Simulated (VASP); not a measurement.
# TaBr4 (Cmmm) in VASP: single point with PBE

Aim: the single point of TaBr4 with PBE.

Program: VASP 6.6.1. These are calculated values, not measurements. Logs are shortened: lines on timing, memory, paths and dates and some standing lists are left out, and cuts for length are marked.

## (1) The cell of the first run

It takes space group Cmmm (No. 65, orthorhombic). The conventional cell has a = 8.575 Å, b = 9.122 Å, c = 3.815 Å, α = 90.00°, β = 90.00°, γ = 90.00°. Ta (site symmetry mmm) has 6 Br at 2.40 to 2.53 Å within 3.2 Å. Within 3.2 Å of Br (site symmetry 2mm) lie 1 Ta at 2.40 Å. Within 3.5 Å of Br (site symmetry m2m) lie 2 Ta at 2.53 Å and 5 Br at 3.31 to 3.48 Å.

The cell was generated, and may not be a known phase.

## (2) Single point, PBE

Input file INCAR:

```
ALGO = Normal
EDIFF = 1E-6
ENCUT = 520
GGA = PE
ISIF = 2
ISMEAR = 0
LASPH = T
LCHARG = F
LREAL = F
LWAVE = F
NBANDS = 28
NELM = 60
PREC = Accurate
SIGMA = 0.1
```

Input file KPOINTS:

```
k-points
0
Gamma
  4 4 4
```

Input file POSCAR:

```
TaBr4
1.0
    4.2874529900     -4.5609175100      0.0000000000
    4.2874529900      4.5609175100      0.0000000000
    0.0000000000      0.0000000000      3.8148055100
Ta Br
1 4
Direct
    0.0000000000      0.0000000000      0.0000000000
    0.2796676500      0.2796676500      0.0000000000
    0.1815461400      0.8184538600      0.5000000000
    0.8184538600      0.1815461400      0.5000000000
    0.7203323500      0.7203323500      0.0000000000
```

Potentials or basis: VASP PAW PBE potentials, release 64 (Ta_pv, Br).

The run is started by

```sh
$ cat potpaw_PBE.64/Ta_pv/POTCAR potpaw_PBE.64/Br/POTCAR > POTCAR
$ mpirun -np 1 vasp_std > vasp.out
```

OUTCAR:

```text
EDIFF = 1E-6
   ENCUT = 520
   GGA = PE
   ISIF = 2
   ISMEAR = 0
   LASPH = T
   LREAL = F
   NELM = 60
   PREC = Accurate

 ion  position               nearest neighbor table
   1  0.000  0.000  0.000-   2 2.40   5 2.40   4 2.53   3 2.53   3 2.53   4 2.53
   2  0.280  0.280  0.000-   1 2.40
   3  0.182  0.818  0.500-   1 2.53   1 2.53
   4  0.818  0.182  0.500-   1 2.53   1 2.53
   5  0.720  0.720  0.000-   1 2.40

  LATTYP: Found a base centered orthorhombic cell.
 ALAT       =     8.5749059800
 B/A-ratio  =     1.0637825116
 C/A-ratio  =     0.4448801560

  Lattice vectors:

 A1 = (   4.2874529900,  -4.5609175100,   0.0000000000)
 A2 = (   4.2874529900,   4.5609175100,   0.0000000000)
 A3 = (   0.0000000000,   0.0000000000,   3.8148055100)

Analysis of symmetry for initial positions (statically):
=====================================================================
 Subroutine PRICEL returns:
 Original cell was already a primitive cell.

 Routine SETGRP: Setting up the symmetry group for a
 base centered orthorhombic supercell.

 Subroutine GETGRP returns: Found  8 space group operations
 (whereof  8 operations were pure point group operations)
 out of a pool of  8 trial point group operations.

The static configuration has the point symmetry D_2h.

Analysis of symmetry for dynamics (positions and initial velocities):
=====================================================================
 Subroutine PRICEL returns:
 Original cell was already a primitive cell.

 Routine SETGRP: Setting up the symmetry group for a
 base centered orthorhombic supercell.

 Subroutine GETGRP returns: Found  8 space group operations
 (whereof  8 operations were pure point group operations)
 out of a pool of  8 trial point group operations.

The dynamic configuration has the point symmetry D_2h.

 Subroutine INISYM returns: Found  8 space group operations
 (whereof  8 operations are pure point group operations),
 and found     1 'primitive' translations

----------------------------------------------------------------------------------------

                                     Primitive cell

  volume of cell :     149.1949

  direct lattice vectors                    reciprocal lattice vectors
     4.287452990 -4.560917510  0.000000000     0.116619354 -0.109627065  0.000000000
     4.287452990  4.560917510  0.000000000     0.116619354  0.109627065  0.000000000
     0.000000000  0.000000000  3.814805510     0.000000000  0.000000000  0.262136562

  length of vectors
     6.259730160  6.259730160  3.814805510     0.160056762  0.160056762  0.262136562

  position of ions in fractional coordinates (direct lattice)
     0.000000000  0.000000000  0.000000000
     0.279667650  0.279667650  0.000000000
     0.181546140  0.818453860  0.500000000
     0.818453860  0.181546140  0.500000000
     0.720332350  0.720332350  0.000000000

  ion indices of the primitive-cell ions
   primitive index   ion index
                 1           1
                 2           2
                 3           3
                 4           4
                 5           5

----------------------------------------------------------------------------------------

 KPOINTS: k-points

Automatic generation of k-mesh.
 Grid dimensions read from file:
 generate k-points for:    4    4    4

 Generating k-lattice:

  Cartesian coordinates                     Fractional coordinates (reciprocal lattice)
     0.029154839 -0.027406766  0.000000000     0.250000000  0.000000000  0.000000000
     0.029154839  0.027406766  0.000000000     0.000000000  0.250000000  0.000000000
     0.000000000  0.000000000  0.065534140     0.000000000  0.000000000  0.250000000

  Length of vectors
     0.040014191  0.040014191  0.065534140

  Shift w.r.t. Gamma in fractional coordinates (k-lattice)
     0.000000000  0.000000000  0.000000000

 Subroutine IBZKPT returns following result:
 ===========================================

 Found     21 irreducible k-points:

 Following reciprocal coordinates:
            Coordinates               Weight
  0.000000  0.000000  0.000000      1.000000
  0.250000 -0.000000  0.000000      4.000000
  0.500000 -0.000000  0.000000      2.000000
  0.250000  0.250000  0.000000      2.000000
  0.500000  0.250000  0.000000      4.000000
 -0.250000  0.250000  0.000000      2.000000
[... 13 lines left out ...]
 -0.250000  0.250000  0.500000      2.000000
  0.500000  0.500000  0.500000      1.000000
   k-points           NKPTS =     21   k-points in BZ     NKDIM =     21   number of bands    NBANDS=     28
   number of dos      NEDOS =    301   number of ions     NIONS =      5
   total plane-waves  NPLWV =  64512
   dimension x,y,z NGX =    48 NGY =   48 NGZ =   28
   dimension x,y,z NGXF=    96 NGYF=   96 NGZF=   56
   ions per type =               1   4
   NGX,Y,Z   is equivalent  to a cutoff of  12.75, 12.75, 12.20 a.u.
   NGXF,Y,Z  is equivalent  to a cutoff of  25.50, 25.50, 24.40 a.u.
 SYSTEM =  unknown system
   PREC   = accura    normal or accurate (medium, high low for compatibility)
   ISTART =      0    job   : 0-new  1-cont  2-samecut
   ICHARG =      2    charge: 1-file 2-atom 10-const
   ISPIN  =      1    spin polarized calculation?
   LNONCOLLINEAR =      F non collinear calculations
   LSORBIT =      F    spin-orbit coupling
   LASPH  =      T    aspherical Exc in radial PAW
   ENCUT  =  520.0 eV  38.22 Ry    6.18 a.u.  11.64 11.64  7.09*2*pi/ulx,y,z
   NELM   =     60;   NELMIN=  2; NELMDL= -5     # of ELM steps
   EDIFF  = 0.1E-05   stopping-criterion for ELM
   LREAL  =      F    real-space projection
   EDIFFG = 0.1E-04   stopping-criterion for IOM
   NSW    =      0    number of steps for IOM
   IBRION =     -1    ionic relax: 0-MD 1-quasi-New 2-CG
   NFREE  =      0    steps in history (QN), initial steepest desc. (CG)
   ISIF   =      2    stress and relaxation
   ISYM   =      2    0-nonsym 1-usesym 2-fastsym
   POTIM  = 0.5000    time-step for ionic-motion
   TEBEG  =    0.0;   TEEND  =   0.0 temperature during run
   PSTRESS=    0.0 pullay stress
   NELECT =      39.0000    total number of electrons
   NUPDOWN=      -1.0000    fix difference up-down
   EMIN   =  10.00;   EMAX   =-10.00  energy-range for DOS
   EFERMI =   0.00;   METHOD = LEGACY
   ISMEAR =     0;   SIGMA  =   0.10  broadening in eV -4-tet -1-fermi 0-gaus
   EFERMI_NEDOS =   21; number of points for ismear=-14 and -15
   IALGO  =     38    algorithm
   IMIX   =      4    mixing-type and parameters
     AMIX     =   0.40;   BMIX     =  1.00
     AMIX_MAG =   1.60;   BMIX_MAG =  1.00
  volume/ion in A,a.u.               =      29.84       201.36
  Fermi-wavevector in a.u.,A,eV,Ry     =   1.046755  1.978080 14.907849  1.095696
  Thomas-Fermi vector in A             =   2.181606
   LORBIT       =      0    0 simple, 1 ext, 2 COOP (PROOUT), +10 PAW based schemes
   GGA     = PE    functional components
   LHFCALC =     F    Hartree Fock is set to
   AEXX    =    0.0000 exact exchange contribution
   IVDW    =     0    specifies the selected vdW correction
   LEPSILON=     F    determine dielectric tensor
   LRPA    =     F    only Hartree local field effects (RPA)
 non-spin polarized calculation
 Gauss-broadening in eV      SIGMA  =   0.10
  energy-cutoff  :      520.00
  volume of cell :      149.19
 maximum number of plane-waves:      4044
 NGX is ok and might be reduce to    48

 number of electron      39.0000003 magnetization

 Free energy of the ion-electron system (eV)
  ---------------------------------------------------
  ext. energy  EPLUGINS =         0.00000000
  ---------------------------------------------------
  free energy    TOTEN  =       -21.96961569 eV

  energy without entropy =      -21.93825773  energy(sigma->0) =      -21.95393671

 E-fermi :   2.7671     XC(G=0):  -8.4729

 val. band max:        2.7602917153   @ k =   0.2500   0.2500   0.5000
 cond. band min:       2.7692121835   @ k =  -0.2500   0.2500   0.5000
 fundamental gap:      0.0089204682
 Fermi energy:         2.7671374723

 k-point     1 :       0.0000    0.0000    0.0000
  band No.  band energies     occupation
      1     -33.7587      2.00000
      2     -33.5508      2.00000
      3     -33.4691      2.00000
      4     -14.5972      2.00000
      5     -13.6526      2.00000
      6     -13.2091      2.00000
[... 20 lines left out ...]
     27       7.8852      0.00000
     28       8.0369      0.00000

 k-point     2 :       0.2500   -0.0000    0.0000
  band No.  band energies     occupation
      1     -33.7587      2.00000
      2     -33.5508      2.00000
      3     -33.4691      2.00000
      4     -14.5663      2.00000
      5     -13.6702      2.00000
      6     -13.2014      2.00000
[... 20 lines left out ...]
     27       7.7786      0.00000
     28       8.3915      0.00000

 k-point     3 :       0.5000   -0.0000    0.0000
  band No.  band energies     occupation
      1     -33.7587      2.00000
      2     -33.5508      2.00000
      3     -33.4691      2.00000
      4     -14.5331      2.00000
      5     -13.6890      2.00000
      6     -13.1962      2.00000
[... 20 lines left out ...]
     27       8.1559      0.00000
     28       8.6841      0.00000

 k-point     4 :       0.2500    0.2500    0.0000
  band No.  band energies     occupation
      1     -33.7587      2.00000
      2     -33.5508      2.00000
      3     -33.4691      2.00000
      4     -14.5377      2.00000
      5     -13.6727      2.00000
      6     -13.1985      2.00000
[... 485 lines left out ...]
     27       8.2204      0.00000
     28       8.5677      0.00000

 k-point    20 :      -0.2500    0.2500    0.5000
  band No.  band energies     occupation
      1     -33.7548      2.00000
      2     -33.6181      2.00000
      3     -33.4546      2.00000
      4     -13.8688      2.00000
      5     -13.8066      2.00000
      6     -13.2511      2.00000
[... 20 lines left out ...]
     27       8.4384      0.00000
     28       9.0643      0.00000

 k-point    21 :       0.5000    0.5000    0.5000
  band No.  band energies     occupation
      1     -33.7548      2.00000
      2     -33.6181      2.00000
      3     -33.4546      2.00000
      4     -13.8783      2.00000
      5     -13.7948      2.00000
      6     -13.2338      2.00000
[... 20 lines left out ...]
     27       7.5596      0.00000
     28       7.9936      0.00000

------------------------ aborting loop because EDIFF is reached ----------------------------------------

  FORCE on cell =-STRESS in cart. coord.  units (eV):
  Direction    XX          YY          ZZ          XY          YZ          ZX
  --------------------------------------------------------------------------------------
  -------------------------------------------------------------------------------------
  Total        7.8857377      6.6395870      6.5148488     -0.0000000      0.0000000      0.0000000
  in kB       84.6835247     71.3013350     69.9617942     -0.0000000      0.0000000      0.0000000
  external PRESSURE =      75.3155513 kB  Pullay stress =       0.0000000 kB

 VOLUME and BASIS-vectors are now :
 -----------------------------------------------------------------------------
  energy-cutoff  :      520.00
  volume of cell :      149.19
      direct lattice vectors                 reciprocal lattice vectors
     4.287452990 -4.560917510  0.000000000     0.116619354 -0.109627065  0.000000000
     4.287452990  4.560917510  0.000000000     0.116619354  0.109627065  0.000000000
     0.000000000  0.000000000  3.814805510     0.000000000  0.000000000  0.262136562

 POSITION                                       TOTAL-FORCE (eV/Angst)
 -----------------------------------------------------------------------------------
      0.00000      0.00000      0.00000         0.000000      0.000000     -0.000000
      2.39812      0.00000      0.00000         1.443709      0.000000      0.000000
      4.28745      2.90488      1.90740         0.000000     -1.754052      0.000000
      4.28745     -2.90488      1.90740         0.000000      1.754052     -0.000000
      6.17678      0.00000      0.00000        -1.443709      0.000000     -0.000000
 -----------------------------------------------------------------------------------
    total drift:                               -0.000000      0.000000     -0.000000

  FREE ENERGIE OF THE ION-ELECTRON SYSTEM (eV)
  ---------------------------------------------------
  free  energy   TOTEN  =       -21.9696156882 eV

  energy  without entropy=      -21.9382577263  energy(sigma->0) =      -21.95393671
```

It took 2 min on 1 thread of AMD EPYC 7R43 (Zen 3), shared host; peak memory 0.24 GiB.

Results:

| Item | Value |
| --- | --- |
| Free energy | -21.9696 eV |
| Pressure | 7.5 GPa |
| Largest force | 1.754 eV/Å |
| Band gap on the k mesh | zero (an odd number of electrons rules out a gap without spin polarisation) |

Forces in eV/Å, atoms in the order of the input:
```
Ta   0.000  0.000  0.000
Br   1.444  0.000  0.000
Br   0.000 -1.754  0.000
Br   0.000  1.754  0.000
Br  -1.444  0.000  0.000
```

Stress tensor (GPa, compression positive):
```
8.47 0.00 0.00
0.00 7.13 0.00
0.00 0.00 7.00
```

Caveat: the k points lie up to 0.41 Å⁻¹ apart, too coarse for converged energies and pressures of a metal; spin-orbit coupling is left out, which moves the levels of the heavy elements; an odd number of electrons without spin polarisation forces a metal; a magnetic or distorted state may lie lower.
